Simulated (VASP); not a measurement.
# MgSe (e600) (I-4m2) in VASP: further runs, part 2 of 2

VASP 6.6.1.

## 3. Single point, PBEsol (strained cell)

INCAR reads:

```
PREC = Accurate
ENCUT = 600
EDIFF = 1E-6
ISMEAR = 0
SIGMA = 0.02
LREAL = False
LASPH = True
NELM = 120
ALGO = Normal
ISIF = 2
LWAVE = False
LCHARG = False
GGA = PS
NBANDS = 11
GGA_COMPAT = False
```

KPOINTS reads:

```
Automatic mesh
0
Gamma
  6 6 6
```

POSCAR reads:

```
MgSe
1.0
    0.0000000000      2.9388459905      3.0100351337
    2.9388459905      0.0000000000      3.0100351337
    2.9388459905      2.9388459905      0.0000000000
Mg Se
1 1
Direct
    0.0000000000      0.0000000000      0.0000000000
    0.2500000000      0.2500000000      0.2500000000
```

Potentials or basis: VASP PAW PBE potentials, release 64 (Mg, Se).

Command:

```console
> cat potpaw_PBE.64/Mg/POTCAR potpaw_PBE.64/Se/POTCAR > POTCAR
> mpirun -np 1 vasp_std > vasp.out
```

OUTCAR:

```text
PREC = Accurate
   ENCUT = 600
   EDIFF = 1E-6
   ISMEAR = 0
   LREAL = False
   LASPH = True
   NELM = 120
   ISIF = 2
   GGA = PS

 ion  position               nearest neighbor table
   1  0.000  0.000  0.000-   2 2.57   2 2.57   2 2.57   2 2.57
   2  0.250  0.250  0.250-   1 2.57   1 2.57   1 2.57   1 2.57

  LATTYP: Found a body centered tetragonal cell.
 ALAT       =     4.1561558575
 C/A-ratio  =     1.4484707681

  Lattice vectors:

 A1 = (  -2.9388459905,   0.0000000000,   3.0100351337)
[... 522 lines left out ...]

------------------------ aborting loop because EDIFF is reached ----------------------------------------

  FORCE on cell =-STRESS in cart. coord.  units (eV):
  Direction    XX          YY          ZZ          XY          YZ          ZX
  --------------------------------------------------------------------------------------
  -------------------------------------------------------------------------------------
  Total        0.1412067      0.1412067      0.0020830      0.0000000      0.0000000      0.0000000
  in kB        4.3512158      4.3512158      0.0641870      0.0000000      0.0000000      0.0000000
  external PRESSURE =       2.9222062 kB  Pullay stress =       0.0000000 kB

 VOLUME and BASIS-vectors are now :
 -----------------------------------------------------------------------------
  energy-cutoff  :      600.00
  volume of cell :       51.99
      direct lattice vectors                 reciprocal lattice vectors
     0.000000000  2.938845990  3.010035134    -0.170134809  0.170134809  0.166111018
     2.938845990  0.000000000  3.010035134     0.170134809 -0.170134809  0.166111018
     2.938845990  2.938845990  0.000000000     0.170134809  0.170134809 -0.166111018

 POSITION                                       TOTAL-FORCE (eV/Angst)
 -----------------------------------------------------------------------------------
      0.00000      0.00000      0.00000         0.000000      0.000000      0.000000
      1.46942      1.46942      1.50502        -0.000000     -0.000000     -0.000000
 -----------------------------------------------------------------------------------
    total drift:                                0.000000      0.000000      0.000000

  FREE ENERGIE OF THE ION-ELECTRON SYSTEM (eV)
  ---------------------------------------------------
  free  energy   TOTEN  =        -8.0035460866 eV

  energy  without entropy=       -8.0035460866  energy(sigma->0) =       -8.00354609
```

OSZICAR:

```text
N       E                     dE             d eps       ncg     rms          rms(c)
DAV:   1     0.278785480723E+02    0.27879E+02   -0.34832E+03   660   0.635E+02
DAV:   2    -0.604352472233E+01   -0.33922E+02   -0.32371E+02   787   0.976E+01
DAV:   3    -0.834856116804E+01   -0.23050E+01   -0.22989E+01   825   0.278E+01
DAV:   4    -0.836547407533E+01   -0.16913E-01   -0.16912E-01   781   0.282E+00
DAV:   5    -0.836560739303E+01   -0.13332E-03   -0.13332E-03   799   0.250E-01    0.293E+00
DAV:   6    -0.804475319979E+01    0.32085E+00   -0.64683E-01   738   0.281E+00    0.175E+00
DAV:   7    -0.800244890961E+01    0.42304E-01   -0.23870E-01   774   0.182E+00    0.954E-01
DAV:   8    -0.800376878078E+01   -0.13199E-02   -0.10245E-02   753   0.515E-01    0.339E-01
DAV:   9    -0.800350822712E+01    0.26055E-03   -0.56369E-04   798   0.111E-01    0.170E-01
DAV:  10    -0.800354446846E+01   -0.36241E-04   -0.33018E-04   729   0.745E-02    0.192E-02
DAV:  11    -0.800354553746E+01   -0.10690E-05   -0.22698E-05   798   0.192E-02    0.179E-02
DAV:  12    -0.800354608661E+01   -0.54915E-06   -0.12708E-06   783   0.559E-03
   1 F= -.80035461E+01 E0= -.80035461E+01  d E =-.319636E-17
```

stdout:

```text
POSCAR found type information on POSCAR MgSe
 POSCAR found :  2 types and       2 ions
 scaLAPACK will be used
 -----------------------------------------------------------------------------
|                                                                             |
|                                                                             |
|     You enforced a specific xc type in the INCAR file but a different       |
|     I HOPE YOU KNOW WHAT YOU ARE DOING!                                     |
|                                                                             |
 -----------------------------------------------------------------------------

 LDA part: xc-table for (Slater+PW92), standard interpolation
 POSCAR, INCAR and KPOINTS ok, starting setup
 FFT: planning ... GRIDC
 FFT: planning ... GRID_SOFT
 FFT: planning ... GRID
 WAVECAR not read
 entering main loop
```

It took 23 s on 1 thread of Intel Xeon Platinum 8488C (Sapphire Rapids), shared host; peak memory 0.21 GiB.

Results:

```yaml
Free_energy: -8.0035 eV
Pressure: 0.3 GPa
Band_gap_on_the_k_mesh: 2.52 eV, direct
```

Caveat: the cell differs from its parent crystal (strained cell); the PAW data sets were made with another functional, which shifts forces and pressure a little.

## 4. Single point, PBEsol

This run uses another cell than the first one, of 26.00 Å³/atom, 1.005 times its volume.

INCAR reads:

```
ALGO     = Normal         # electronic algorithm
EDIFF    = 1E-6           # SCF threshold, eV
ENCUT    = 600            # plane-wave cutoff, eV
GGA      = PS             # functional
GGA_COMPAT= F            
ISIF     = 2              # what is computed and relaxed
ISMEAR   = 0              # smearing method
LASPH    = T              # aspherical terms in the spheres
LCHARG   = F              # write CHGCAR
LREAL    = F              # projectors in reciprocal space
LWAVE    = F              # write WAVECAR
NBANDS   = 11             # bands
NELM     = 120            # most SCF steps
PREC     = Accurate       # precision mode
SIGMA    = 0.01           # smearing width, eV
```

KPOINTS reads:

```
k-points
0
Gamma
  6 6 6
```

POSCAR is that of step 3.

Command:

```console
> cat potpaw_PBE.64/Mg/POTCAR potpaw_PBE.64/Se/POTCAR > POTCAR
> mpirun -np 1 vasp_std > vasp.out
```

Run time: 19 s. Hardware: 1 thread of Intel Xeon Platinum 8488C (Sapphire Rapids), shared host; peak memory 0.21 GiB.

It converged, with:

- Free energy: -8.0035 eV
- Pressure: 0.3 GPa
- Band gap on the k mesh: 2.52 eV, direct

Stress tensor (GPa, compression positive):
```
0.44 0.00 0.00
0.00 0.44 0.00
0.00 0.00 0.01
```

Levels at points of the mesh, in eV from the valence-band top:
```csv
k point,band 2,band 3,band 4,band 5,band 6,band 7
"(0.00, 0.00, 0.00)",-0.07,0.00,0.00,2.52,7.05,7.07
"(0.50, 0.00, 0.00)",-3.31,-0.46,-0.33,4.13,6.75,6.96
"(0.50, 0.50, 0.00)",-3.09,-1.08,-1.08,3.29,4.92,10.50
"(0.50, 0.00, 0.50)",-2.98,-1.20,-1.19,3.24,4.74,10.74
```

Caveat: the PAW data sets were made with another functional, which shifts forces and pressure a little.

## 5. Single point, PBEsol

This run uses another cell than the first one, of 26.00 Å³/atom, 1.005 times its volume.

INCAR reads:

```
SYSTEM = MgSe
  ALGO = Normal
  EDIFF = 1E-6
  ENCUT = 600
  GGA = PS
  GGA_COMPAT = .FALSE.
  ISIF = 2
  ISMEAR = 0
  LASPH = .TRUE.
  LCHARG = .FALSE.
  LREAL = .FALSE.
  LWAVE = .FALSE.
  NBANDS = 11
  NELM = 120
  PREC = Accurate
  SIGMA = 0.01
```

KPOINTS reads:

```
k-points
0
G
  6 6 6
  0 0 0
```

POSCAR is that of step 4.

Command:

```console
> cat potpaw_PBE.64/Mg/POTCAR potpaw_PBE.64/Se/POTCAR > POTCAR
> mpirun -np 1 vasp_std > vasp.out
```

Wall time 23 s (1 thread of Intel Xeon Platinum 8488C (Sapphire Rapids), shared host); peak memory 0.21 GiB.

It converged, with:

```yaml
Free_energy: -8.0035 eV
Pressure: 0.3 GPa
Band_gap_on_the_k_mesh: 2.52 eV, direct
```

Stress tensor (GPa, compression positive):
```
0.44 0.00 0.00
0.00 0.44 0.00
0.00 0.00 0.01
```

Levels at points of the mesh, in eV from the valence-band top:
```tsv
k point	band 1	band 2	band 3	band 4	band 5	band 6	band 7	band 8
(0.00, 0.00, 0.00)	-11.68	-0.07	0.00	0.00	2.52	7.05	7.07	7.07
(0.50, 0.00, 0.00)	-11.11	-3.31	-0.46	-0.33	4.13	6.75	6.96	8.03
(0.50, 0.50, 0.00)	-10.94	-3.09	-1.08	-1.08	3.29	4.92	10.50	11.28
(0.50, 0.00, 0.50)	-10.91	-2.98	-1.20	-1.19	3.24	4.74	10.74	10.96
```

Caveat: the PAW data sets were made with another functional, which shifts forces and pressure a little. A hybrid or GW would open this gap; PBEsol tends to underestimate it.

## 6. Overview

| cell | smearing | gap on the mesh (eV) | pressure (GPa) |
| --- | --- | --- | --- |
| a = 4.197, b = 4.197, c = 4.156 Å, angles 60.3, 60.3, 59.4°, 2 atoms | gaussian 0.02 eV | 2.55 | 0.5 |
| a = 4.207, b = 4.207, c = 4.156 Å, angles 60.4, 60.4, 59.2°, 2 atoms | gaussian 0.02 eV | 2.52 | 0.3 |
| a = 4.207, b = 4.207, c = 4.156 Å, angles 60.4, 60.4, 59.2°, 2 atoms | gaussian 0.01 eV | 2.52 | 0.3 |

Alike in all rows: task single point; level PBEsol; potentials or basis VASP PAW PBE potentials, release 64 (Mg, Se); no spin polarisation; k mesh 6 × 6 × 6; cutoff (eV) 600.

Caveats: the PAW data sets were made with another functional, which shifts forces and pressure a little.

Absolute energies hang on the potentials; compare differences alone.
